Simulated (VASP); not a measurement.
Input of a VASP 6.6.1 run:

INCAR

```
PREC     = Accurate       # precision mode
ENCUT    = 400            # plane-wave cutoff, eV
EDIFF    = 1E-6           # SCF threshold, eV
ISMEAR   = 0              # smearing method
SIGMA    = 0.03           # smearing width, eV
LREAL    = False          # projectors in reciprocal space
LASPH    = True           # aspherical terms in the spheres
NELM     = 120            # most SCF steps
ALGO     = Normal         # electronic algorithm
ISIF     = 2              # what is computed and relaxed
LWAVE    = False          # write WAVECAR
LCHARG   = False          # write CHGCAR
LDIPOL   = True         
IDIPOL   = 3            
DIPOL    = 0.5 0.5 0.280
GGA      = PS             # functional
IVDW     = 12             # dispersion correction
NBANDS   = 27             # bands
GGA_COMPAT= False        
NELMDL   = -8
```

KPOINTS

```
Automatic mesh
0
Gamma
  12 12 1
```

Contents of POSCAR:

```
InSe
1.0
    3.9499754707      0.0000000000      0.0000000000
   -1.9749877354      3.4207791020      0.0000000000
    0.0000000000      0.0000000000     34.5200000026
Se In
2 2
Direct
    0.6666666667      0.3333333333      0.2028583862
    0.6666666667      0.3333333333      0.3579759128
    0.3333333333      0.6666666667      0.2405375078
    0.3333333333      0.6666666667      0.3202967911
```

Potentials or basis: VASP PAW PBE potentials, release 64 (Se, In_d).

Command:

```sh
$ cat potpaw_PBE.64/Se/POTCAR potpaw_PBE.64/In_d/POTCAR > POTCAR
$ mpirun -np 1 vasp_std > vasp.out
```

Question: What does it give for the band gap on the k mesh?

Answer: 1.83 eV (least direct gap 1.92 eV).

Question: What does it give for the dispersion energy per atom?

Answer: -0.209 eV.

Question: What does it give for the largest force?

Answer: 0.021 eV/Å.

Forces in eV/Å, atoms in the order of the input:
```
Se   0.000  0.000 -0.021
Se   0.000  0.000  0.021
In   0.000  0.000  0.020
In   0.000  0.000 -0.020
```

Caveat: the PAW data sets were made with another functional, which shifts forces and pressure a little; spin-orbit coupling is left out, which moves the levels of the heavy elements.

Time and hardware: the PBEsol+D3(BJ) single point behind this (4 atoms in its input) took 4.5 min of wall time on one MPI rank of Intel Xeon (Emerald Rapids). The host was shared, so the time is rough.
